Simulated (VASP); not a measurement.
Input of a VASP 6.6.1 run:

File POSCAR:

```
InO2
1.0
    2.8209070194      0.0000000000      0.0000000000
   -1.4104535097      2.4429771405      0.0000000000
    0.0000000000      0.0000000000     10.9721715376
In O
2 4
Direct
    0.3333333333      0.6666666667      0.2500000000
    0.6666666667      0.3333333333      0.7500000000
    0.3333333333      0.6666666667      0.6275000000
    0.6666666667      0.3333333333      0.1275000000
    0.3333333333      0.6666666667      0.8725000000
    0.6666666667      0.3333333333      0.3725000000
```

Contents of INCAR.step1:

```
SYSTEM = InO2
  PREC = Accurate
  ENCUT = 660
  ISMEAR = 0
  SIGMA = 0.1
  LREAL = .False.
  LASPH = .True.
  NELM = 200
  ISPIN = 2
  MAGMOM = 0 0 0.55 0.55 0.55 0.55
  GGA = PE
  ALGO = Normal
  EDIFF = 1E-5
  LWAVE = .True.
  LCHARG = .False.
  GGA_COMPAT = .False.
  IBRION = 2
  ISIF = 3
  EDIFFG = -0.005
  NELMIN = 4
  NSW = 100
```

File INCAR.step2:

```
SYSTEM = InO2
  PREC = Accurate
  ENCUT = 660
  EDIFF = 1E-7
  ISMEAR = 0
  SIGMA = 0.1
  LREAL = .False.
  LASPH = .True.
  NELM = 200
  ALGO = Normal
  ISIF = 3
  LWAVE = .False.
  LCHARG = .False.
  ISPIN = 2
  MAGMOM = 0 0 0.55 0.55 0.55 0.55
  LORBIT = 11
  METAGGA = R2SCAN
  LMIXTAU = .True.
  IBRION = 2
  NSW = 90
  EDIFFG = -0.04
  ISTART = 1
  GGA_COMPAT = .False.
  NELMIN = 4
```

Contents of KPOINTS:

```
Automatic mesh
0
Gamma
  6 6 2
  0 0 0
```

Potentials or basis: VASP PAW PBE potentials, release 64 (In_d, O).

Command:

```bash
$ cat potpaw_PBE.64/In_d/POTCAR potpaw_PBE.64/O/POTCAR > POTCAR
$ cp INCAR.step1 INCAR
$ mpirun -np 1 vasp_std > vasp.out
$ cp INCAR.step2 INCAR
$ mpirun -np 1 vasp_std > vasp.out
```

Problem. Predict the relaxed cell.

Solution. a = 3.289 Å, b = 3.289 Å, c = 8.933 Å, α = 90.00°, β = 90.00°, γ = 120.00°.

Problem. Predict the space group after relaxing (to 0.1 Å).

Solution. P6_3/mmc (No. 194).

Problem. Estimate the relaxed volume.

Solution. 13.95 Å³/atom.

Problem. What does it give for the band gap on the k mesh?

Solution. 0.75 eV (least direct gap 0.90 eV).

Final structure:
```cif
data_structure
_symmetry_space_group_name_H-M 'P 1'
_symmetry_Int_Tables_number 1
_cell_length_a 3.2894
_cell_length_b 3.2894
_cell_length_c 8.9325
_cell_angle_alpha 90.000
_cell_angle_beta 90.000
_cell_angle_gamma 120.000
_cell_volume 83.70
loop_
_atom_site_label
_atom_site_type_symbol
_atom_site_fract_x
_atom_site_fract_y
_atom_site_fract_z
_atom_site_occupancy
In1 In 0.33333 0.66667 0.25000 1
In2 In 0.66667 0.33333 0.75000 1
O1 O 0.33333 0.66667 0.62555 1
O2 O 0.66667 0.33333 0.12555 1
O3 O 0.33333 0.66667 0.87445 1
O4 O 0.66667 0.33333 0.37445 1
```

Caveat: the k points lie up to 0.37 Å⁻¹ apart in the final cell; a cell axis changed by over 15 % at a fixed basis, so the end point is rough; the PAW data sets were made with another functional, which shifts forces and pressure a little; spin-orbit coupling is left out, which moves the levels of the heavy elements. A k mesh can miss the band edges.

Run time: the r2SCAN cell relaxation behind this (6 atoms in its input) needed 1.8 h of wall time on one MPI rank of Intel Xeon Platinum 8375C (Ice Lake). The host was shared, so the time is rough.
